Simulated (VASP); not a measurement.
# Rb2ZrH4 in VASP: notebook

The runs below take Rb2ZrH4 through single point, with PBE.

All numbers are computed with VASP 6.6.1; they aren't measurements. Logs are shortened: lines on timing, memory, paths and dates and some standing lists are left out, and cuts for length are marked.

### 1 The cell of the first run

The structure is orthorhombic, space group Cmmm (No. 65). Conventional cell: a = 6.592 Å, b = 7.701 Å, c = 6.022 Å, α = 90.00°, β = 90.00°, γ = 90.00°. Rb (site symmetry m2m) has 8 H at 2.89 to 3.01 Å and 3 Rb at 3.33 to 3.41 Å and 2 Zr at 3.70 Å within 3.8 Å. Zr (site symmetry mmm) has 4 H at 2.02 Å within 2.7 Å. H (site symmetry m) has 1 Zr at 2.02 Å and 1 H at 2.56 Å within 2.7 Å.

The cell was generated, and may not be a known phase.

### 2 Single point, PBE

INCAR

```
SYSTEM = Rb2ZrH4
ALGO = Normal
EDIFF = 1E-6
ENCUT = 500
GGA = PE
GGA_COMPAT = .False.
ISIF = 2
ISMEAR = 0
LASPH = .True.
LCHARG = .False.
LREAL = .False.
LWAVE = .False.
NBANDS = 26
NELM = 120
PREC = Accurate
SIGMA = 0.15
```

KPOINTS

```
k-points
0
Gamma
  3 3 3
  0 0 0
```

POSCAR

```
Rb2ZrH4
1.0
    3.2960507614     -3.8505283064      0.0000000000
    3.2960507614      3.8505283064      0.0000000000
    0.0000000000      0.0000000000      6.0223939006
Rb Zr H
2 1 4
Direct
    0.2787776353      0.7212223647      0.0000000000
    0.7212223647      0.2787776353      0.0000000000
    0.0000000000      0.0000000000      0.5000000000
    0.8061701172      0.8061701172      0.7601302887
    0.1938298828      0.1938298828      0.7601302887
    0.1938298828      0.1938298828      0.2398697113
    0.8061701172      0.8061701172      0.2398697113
```

Potentials or basis: VASP PAW PBE potentials, release 64 (Rb_sv, Zr_sv, H).

Command:

```sh
> cat potpaw_PBE.64/Rb_sv/POTCAR potpaw_PBE.64/Zr_sv/POTCAR potpaw_PBE.64/H/POTCAR > POTCAR
> mpirun -np 1 vasp_std > vasp.out
```

OUTCAR:

```text
SYSTEM = Rb2ZrH4
   EDIFF = 1E-6
   ENCUT = 500
   GGA = PE
   ISIF = 2
   ISMEAR = 0
   LASPH = .True.
   LREAL = .False.
   NELM = 120
   PREC = Accurate

 ion  position               nearest neighbor table
   1  0.279  0.721  0.000-   4 2.89   5 2.89   6 2.89   7 2.89   4 3.01   7 3.01   5 3.01   6 3.01
                             2 3.33   2 3.33   2 3.41   3 3.70   3 3.70   2 4.29   3 4.78   3 4.78
   2  0.721  0.279  0.000-   4 2.89   5 2.89   6 2.89   7 2.89   4 3.01   7 3.01   5 3.01   6 3.01
                             1 3.33   1 3.33   1 3.41   3 3.70   3 3.70   1 4.29   3 4.78   3 4.78
   3  0.000  0.000  0.500-   4 2.02   5 2.02   6 2.02   7 2.02   1 3.70   2 3.70   1 3.70   2 3.70
                             2 4.78   2 4.78   1 4.78   1 4.78   2 4.78   2 4.78   1 4.78   1 4.78
   4  0.806  0.806  0.760-   3 2.02   2 2.89   1 2.89   2 3.01   1 3.01
   5  0.194  0.194  0.760-   3 2.02   2 2.89   1 2.89   1 3.01   2 3.01
   6  0.194  0.194  0.240-   3 2.02   2 2.89   1 2.89   1 3.01   2 3.01
   7  0.806  0.806  0.240-   3 2.02   2 2.89   1 2.89   2 3.01   1 3.01

  LATTYP: Found a base centered orthorhombic cell.
 ALAT       =     6.5921015228
 B/A-ratio  =     1.1682248197
 C/A-ratio  =     0.9135772378

  Lattice vectors:

 A1 = (   3.2960507614,  -3.8505283064,   0.0000000000)
 A2 = (   3.2960507614,   3.8505283064,   0.0000000000)
 A3 = (   0.0000000000,   0.0000000000,   6.0223939006)

Analysis of symmetry for initial positions (statically):
=====================================================================
 Subroutine PRICEL returns:
 Original cell was already a primitive cell.

 Routine SETGRP: Setting up the symmetry group for a
 base centered orthorhombic supercell.

 Subroutine GETGRP returns: Found  8 space group operations
 (whereof  8 operations were pure point group operations)
 out of a pool of  8 trial point group operations.

The static configuration has the point symmetry D_2h.

Analysis of symmetry for dynamics (positions and initial velocities):
=====================================================================
 Subroutine PRICEL returns:
 Original cell was already a primitive cell.

 Routine SETGRP: Setting up the symmetry group for a
 base centered orthorhombic supercell.

 Subroutine GETGRP returns: Found  8 space group operations
 (whereof  8 operations were pure point group operations)
 out of a pool of  8 trial point group operations.

The dynamic configuration has the point symmetry D_2h.

 Subroutine INISYM returns: Found  8 space group operations
 (whereof  8 operations are pure point group operations),
 and found     1 'primitive' translations

----------------------------------------------------------------------------------------

                                     Primitive cell

  volume of cell :     152.8669

  direct lattice vectors                    reciprocal lattice vectors
     3.296050761 -3.850528306  0.000000000     0.151696693 -0.129852311  0.000000000
     3.296050761  3.850528306  0.000000000     0.151696693  0.129852311  0.000000000
     0.000000000  0.000000000  6.022393901     0.000000000  0.000000000  0.166046927

  length of vectors
     5.068581543  5.068581543  6.022393901     0.199683523  0.199683523  0.166046927

  position of ions in fractional coordinates (direct lattice)
     0.278777635  0.721222365  0.000000000
     0.721222365  0.278777635  0.000000000
     0.000000000  0.000000000  0.500000000
     0.806170117  0.806170117  0.760130289
     0.193829883  0.193829883  0.760130289
     0.193829883  0.193829883  0.239869711
     0.806170117  0.806170117  0.239869711

  ion indices of the primitive-cell ions
   primitive index   ion index
                 1           1
                 2           2
                 3           3
                 4           4
                 5           5
                 6           6
                 7           7

----------------------------------------------------------------------------------------

 KPOINTS: k-points

Automatic generation of k-mesh.
 Grid dimensions read from file:
 generate k-points for:    3    3    3

 Generating k-lattice:

  Cartesian coordinates                     Fractional coordinates (reciprocal lattice)
     0.050565564 -0.043284104  0.000000000     0.333333333  0.000000000  0.000000000
     0.050565564  0.043284104  0.000000000     0.000000000  0.333333333  0.000000000
     0.000000000  0.000000000  0.055348976     0.000000000  0.000000000  0.333333333

  Length of vectors
     0.066561174  0.066561174  0.055348976

  Shift w.r.t. Gamma in fractional coordinates (k-lattice)
     0.000000000  0.000000000  0.000000000

 Subroutine IBZKPT returns following result:
 ===========================================

 Found      8 irreducible k-points:

 Following reciprocal coordinates:
            Coordinates               Weight
  0.000000  0.000000  0.000000      1.000000
  0.333333  0.000000  0.000000      4.000000
  0.333333  0.333333  0.000000      2.000000
 -0.333333  0.333333  0.000000      2.000000
  0.000000  0.000000  0.333333      2.000000
  0.333333  0.000000  0.333333      8.000000
  0.333333  0.333333  0.333333      4.000000
 -0.333333  0.333333  0.333333      4.000000
   k-points           NKPTS =      8   k-points in BZ     NKDIM =      8   number of bands    NBANDS=     26
   number of dos      NEDOS =    301   number of ions     NIONS =      7
   total plane-waves  NPLWV =  76800
   dimension x,y,z NGX =    40 NGY =   40 NGZ =   48
   dimension x,y,z NGXF=    80 NGYF=   80 NGZF=   96
   ions per type =               2   1   4
   NGX,Y,Z   is equivalent  to a cutoff of  13.12, 13.12, 13.25 a.u.
   NGXF,Y,Z  is equivalent  to a cutoff of  26.24, 26.24, 26.50 a.u.
 SYSTEM =  Rb2ZrH4
   PREC   = accura    normal or accurate (medium, high low for compatibility)
   ISTART =      0    job   : 0-new  1-cont  2-samecut
   ICHARG =      2    charge: 1-file 2-atom 10-const
   ISPIN  =      1    spin polarized calculation?
   LNONCOLLINEAR =      F non collinear calculations
   LSORBIT =      F    spin-orbit coupling
   LASPH  =      T    aspherical Exc in radial PAW
   ENCUT  =  500.0 eV  36.75 Ry    6.06 a.u.   9.24  9.24 10.98*2*pi/ulx,y,z
   NELM   =    120;   NELMIN=  2; NELMDL= -5     # of ELM steps
   EDIFF  = 0.1E-05   stopping-criterion for ELM
   LREAL  =      F    real-space projection
   EDIFFG = 0.1E-04   stopping-criterion for IOM
   NSW    =      0    number of steps for IOM
   IBRION =     -1    ionic relax: 0-MD 1-quasi-New 2-CG
   NFREE  =      0    steps in history (QN), initial steepest desc. (CG)
   ISIF   =      2    stress and relaxation
   ISYM   =      2    0-nonsym 1-usesym 2-fastsym
   POTIM  = 0.5000    time-step for ionic-motion
   TEBEG  =    0.0;   TEEND  =   0.0 temperature during run
   PSTRESS=    0.0 pullay stress
   NELECT =      34.0000    total number of electrons
   NUPDOWN=      -1.0000    fix difference up-down
   EMIN   =  10.00;   EMAX   =-10.00  energy-range for DOS
   EFERMI =   0.00;   METHOD = LEGACY
   ISMEAR =     0;   SIGMA  =   0.15  broadening in eV -4-tet -1-fermi 0-gaus
   EFERMI_NEDOS =   21; number of points for ismear=-14 and -15
   IALGO  =     38    algorithm
   IMIX   =      4    mixing-type and parameters
     AMIX     =   0.40;   BMIX     =  1.00
     AMIX_MAG =   1.60;   BMIX_MAG =  1.00
  volume/ion in A,a.u.               =      21.84       147.37
  Fermi-wavevector in a.u.,A,eV,Ry     =   0.991890  1.874400 13.386024  0.983845
  Thomas-Fermi vector in A             =   2.123663
   LORBIT       =      0    0 simple, 1 ext, 2 COOP (PROOUT), +10 PAW based schemes
   GGA     = PE    functional components
   LHFCALC =     F    Hartree Fock is set to
   AEXX    =    0.0000 exact exchange contribution
   IVDW    =     0    specifies the selected vdW correction
   LEPSILON=     F    determine dielectric tensor
   LRPA    =     F    only Hartree local field effects (RPA)
 non-spin polarized calculation
 Gauss-broadening in eV      SIGMA  =   0.15
  energy-cutoff  :      500.00
  volume of cell :      152.87
 maximum number of plane-waves:      3890
 NGX is ok and might be reduce to    40

 number of electron      33.9999999 magnetization

 Free energy of the ion-electron system (eV)
  ---------------------------------------------------
  ext. energy  EPLUGINS =         0.00000000
  ---------------------------------------------------
  free energy    TOTEN  =       -22.15556000 eV

  energy without entropy =      -22.10532064  energy(sigma->0) =      -22.13044032

 E-fermi :   1.5950     XC(G=0):  -7.6593

 val. band max:        1.5570099150   @ k =  -0.3333   0.3333   0.0000
 cond. band min:       1.6170474490   @ k =   0.3333   0.3333   0.0000
 fundamental gap:      0.0600375340
 Fermi energy:         1.5950157956

 k-point     1 :       0.0000    0.0000    0.0000
  band No.  band energies     occupation
      1     -48.5104      2.00000
      2     -26.5956      2.00000
      3     -26.5332      2.00000
      4     -26.5254      2.00000
      5     -26.3721      2.00000
      6     -26.2629      2.00000
[... 18 lines left out ...]
     25       5.8114      0.00000
     26       6.1204      0.00000

 k-point     2 :       0.3333    0.0000    0.0000
  band No.  band energies     occupation
      1     -48.5104      2.00000
      2     -26.5997      2.00000
      3     -26.5263      2.00000
      4     -26.4688      2.00000
      5     -26.3719      2.00000
      6     -26.3249      2.00000
[... 18 lines left out ...]
     25       5.9160      0.00000
[... 144 lines left out ...]
     25       5.9676      0.00000
     26       6.7702      0.00000

 k-point     8 :      -0.3333    0.3333    0.3333
  band No.  band energies     occupation
      1     -48.5104      2.00000
      2     -26.5968      2.00000
      3     -26.5266      2.00000
      4     -26.4781      2.00000
      5     -26.3897      2.00000
      6     -26.2980      2.00000
[... 18 lines left out ...]
     25       5.8285      0.00000
     26       6.6313      0.00000

------------------------ aborting loop because EDIFF is reached ----------------------------------------

  FORCE on cell =-STRESS in cart. coord.  units (eV):
  Direction    XX          YY          ZZ          XY          YZ          ZX
  --------------------------------------------------------------------------------------
  -------------------------------------------------------------------------------------
  Total        0.1136336     -0.0209513      0.3150528     -0.0000000      0.0000000      0.0000000
  in kB        1.1909786     -0.2195878      3.3020268     -0.0000000      0.0000000      0.0000000
  external PRESSURE =       1.4244725 kB  Pullay stress =       0.0000000 kB

 VOLUME and BASIS-vectors are now :
 -----------------------------------------------------------------------------
  energy-cutoff  :      500.00
  volume of cell :      152.87
      direct lattice vectors                 reciprocal lattice vectors
     3.296050761 -3.850528306  0.000000000     0.151696693 -0.129852311  0.000000000
     3.296050761  3.850528306  0.000000000     0.151696693  0.129852311  0.000000000
     0.000000000  0.000000000  6.022393901     0.000000000  0.000000000  0.166046927

 POSITION                                       TOTAL-FORCE (eV/Angst)
 -----------------------------------------------------------------------------------
      3.29605      1.70365      0.00000         0.000000     -0.024592     -0.000000
      3.29605     -1.70365      0.00000         0.000000      0.024592     -0.000000
      0.00000      0.00000      3.01120         0.000000      0.000000     -0.000000
      5.31436      0.00000      4.57780         0.008121      0.000000     -0.005047
      1.27775      0.00000      4.57780        -0.008121      0.000000     -0.005047
      1.27775      0.00000      1.44459        -0.008121      0.000000      0.005047
      5.31436      0.00000      1.44459         0.008121      0.000000      0.005047
 -----------------------------------------------------------------------------------
    total drift:                               -0.000000     -0.000000     -0.000000

  FREE ENERGIE OF THE ION-ELECTRON SYSTEM (eV)
  ---------------------------------------------------
  free  energy   TOTEN  =       -22.1555599988 eV

  energy  without entropy=      -22.1053206384  energy(sigma->0) =      -22.13044032
```

Run time: 52 s. Hardware: 1 thread of Intel Xeon 8481C, shared host; peak memory 0.26 GiB.

What came out:

```yaml
Free_energy: -22.1556 eV
Pressure: 0.1 GPa
Largest_force: 0.025 eV/Å
Band_gap_on_the_k_mesh: zero (bands 17 and 18 overlap by 0.25 eV)
```

Forces in eV/Å, atoms in the order of the input:
```
Rb   0.000 -0.025  0.000
Rb   0.000  0.025  0.000
Zr   0.000  0.000  0.000
H    0.008  0.000 -0.005
H   -0.008  0.000 -0.005
H   -0.008  0.000  0.005
H    0.008  0.000  0.005
```

Levels at points of the mesh, in eV from the Fermi level:
```tsv
k point	band 13	band 14	band 15	band 16	band 17	band 18	band 19	band 20	band 21	band 22
(0.00, 0.00, 0.00)	-5.34	-3.36	-2.87	-2.45	-0.84	-0.05	0.52	0.59	2.31	3.38
```

Caveat: the k points lie up to 0.42 Å⁻¹ apart.

(Part 1 of 2 ends here.)

The gap in the log of VASP goes by the Fermi energy; the results here count the filled bands.